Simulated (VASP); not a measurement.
Wanted: the native input for a VASP 6.6.1 run.

| Item | Value |
| --- | --- |
| Task | single point |
| Functional | PBE |
| Potentials or basis | VASP PAW PBE potentials, release 64 (Sm_3, F), 4f in core |
| Cutoff | 600 eV |
| k mesh | 18 × 18 × 12 |
| Occupations | gaussian, width 0.1 eV |
| Spin | no spin polarisation |
| Dipole correction | no |
| Further INCAR settings | ALGO = Normal; EDIFF = 1e-06; NBANDS = 16 |

The structure of SmF lies in POSCAR:

```
SmF
1.0
    3.7667139528      0.0000000000      0.0000000000
   -1.8833569764      3.2620699719      0.0000000000
    0.0000000000      0.0000000000      4.4648110470
Sm F
1 1
Direct
    0.0000000000      0.0000000000      0.5000000000
    0.0000000000      0.0000000000      0.0000000000
```

The cell was generated, and may not be a known phase.

The input as run:

INCAR

```
PREC = Accurate
ENCUT = 600
EDIFF = 1E-6
ISMEAR = 0
SIGMA = 0.1
LREAL = F
LASPH = T
NELM = 200
ALGO = Normal
ISIF = 2
LWAVE = F
LCHARG = T
GGA = PE
LELF = T
LVHAR = T
NBANDS = 16
GGA_COMPAT = F
LMAXMIX = 6
```

KPOINTS

```
Automatic mesh
0
Gamma
  18 18 12
```

Potentials or basis: VASP PAW PBE potentials, release 64 (Sm_3, F), 4f in core.

Command:

```console
$ cat potpaw_PBE.64/Sm_3/POTCAR potpaw_PBE.64/F/POTCAR > POTCAR
$ mpirun -np 1 vasp_std > vasp.out
```

Results of the run:

| Property | Result |
| --- | --- |
| Pressure | 0.5 GPa |
| Band gap on the k mesh | zero (bands 9 and 10 overlap by 0.67 eV) |

Caveat: spin-orbit coupling is left out, which moves the levels of the heavy elements; the 4f electrons are frozen in the core, so they carry no moment and show no levels; the run has no spin polarisation.

Run time: 3 min on 1 thread of Intel(R) Xeon(R) Platinum 8259CL CPU @ 2.50GHz (Skylake/Cascade Lake), with other jobs on the host, peak memory 0.39 GiB.
